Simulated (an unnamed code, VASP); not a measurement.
Two plane-wave programs on Hf2Pd2Se2Br2O3

```
Hf Pd Se Br O
1.0
     3.72613    0.00000    0.00000
    -1.86306    3.22692    0.00000
     0.00000    0.00000   17.00867
Hf Pd Se Br O
2 2 2 2 3
Direct
  0.66667 0.33333 0.93385
  0.33333 0.66667 0.06615
  0.00000 0.00000 0.30298
  0.00000 0.00000 0.69702
  0.33333 0.66667 0.22649
  0.66667 0.33333 0.77351
  0.66667 0.33333 0.39862
  0.33333 0.66667 0.60138
  0.33333 0.66667 0.92689
  0.66667 0.33333 0.07311
  0.00000 0.00000 0.00000
```

Alike in both runs: task relaxation of cell and atoms; functional r2SCAN; k mesh 6 × 6 × 2; occupations fermi-dirac, width 0.05 eV; no spin polarisation.

|  | VASP | unnamed code |
| --- | --- | --- |
| version | VASP 6.6.1 | unnamed code |
| potentials or method | VASP PAW PBE potentials, release 64 (Hf_pv, Pd, Se, Br, O) | unnamed-code PAW |
| plane-wave cutoff (eV) | 660 | 500 |
| valence electrons in the cell | 84 | 152 |

|  | VASP | unnamed code | unnamed code less VASP |
| --- | --- | --- | --- |
| gap on the k mesh at the Fermi level, each at its own relaxed structure (eV) | none | none | - |
| relaxed volume (Å³/atom) | 17.72 | 17.82 | +0.098 |
| relaxed length of the cell vector where the two differ most in proportion (Å) | 3.684 | 3.695 | +0.0107 |

VASP's potentials were made for PBE, not for r2SCAN. A gap of «none» marks a metal or a gap that the smearing closes. VASP's potentials hold 84 valence electrons a cell and the unnamed code's 152, so a difference there can come from the potentials and not from the codes.

Neither program's run includes spin-orbit coupling. Noted on the unnamed code's run: the plane-wave basis is chosen anew once the cell has moved, so the energies of steps on either side of that aren't comparable.

Run times:

|  | VASP | unnamed code |
| --- | --- | --- |
| wall time | not given | 49 s |
| run on | 4 cores (one MPI rank each) | 8 threads |
| processor | AMD EPYC 7R13 (Zen 3) | Arm Neoverse V2 |
| launch command | `mpirun -np 4 vasp_std > vasp.out` | `dft run input.yaml --threads 8 --pin off --max-ram 20480MiB --backend cpu --events-out ev --progress --plain --runs-dir out` |

Each time is that of a single run on a host shared with other jobs, which can slow it. The unnamed code's time covers its whole relaxation, of 7 steps. The unnamed code was a development build. These times show the scale of the cost.
